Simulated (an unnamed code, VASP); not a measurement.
TiHg: VASP beside the unnamed code

```xyz
2
Lattice="2.9888 0.0000 0.0000 0.0000 2.9888 0.0000 0.0000 0.0000 4.0139" Properties=species:S:1:pos:R:3 pbc="T T T"
Ti    1.4944    1.4944    2.0069
Hg    0.0000    0.0000    0.0000
```

Change from the starting cell: volume scaled by 0.98.

Alike in both runs: task single point; functional LDA; k mesh 14 × 14 × 10; occupations fermi-dirac, width 0.08 eV; no spin polarisation.

|  | VASP | unnamed code |
| --- | --- | --- |
| version | VASP 6.6.1 | unnamed code |
| potentials or method | VASP PAW LDA potentials, release 64 (Ti_sv, Hg), cutoff 520 eV | all-electron LAPW, scalar-relativistic |

```csv
,VASP,unnamed code,unnamed code less VASP
pressure (GPa),-3.5,-4.5,-0.95
"traceless stress, the component that is largest in VASP (GPa)",0.52,0.56,+0.040
```

LDA's correlation is that of Perdew and Zunger in VASP and of Perdew and Wang (1992) in the unnamed code. The unnamed code ran all-electron here, and VASP with PAW potentials.

Spin-orbit coupling is off throughout.

How long it took:

|  | VASP | unnamed code |
| --- | --- | --- |
| wall time | not given | 40 s |
| run on | 1 core | 1 thread |
| processor | Intel Xeon Platinum 8488C (Sapphire Rapids) | Intel Xeon 6975P-C (Granite Rapids) |
| launch command | `mpirun -np 1 vasp_std > vasp.out` | `dft run input.yaml --threads 1 --pin off --max-ram 3072MiB --backend cpu --events-out ev --progress --plain --runs-dir out` |

Each run was timed once on a host shared with other jobs, which can slow it. A run may also have computed things that aren't shown. The unnamed code was a development build.
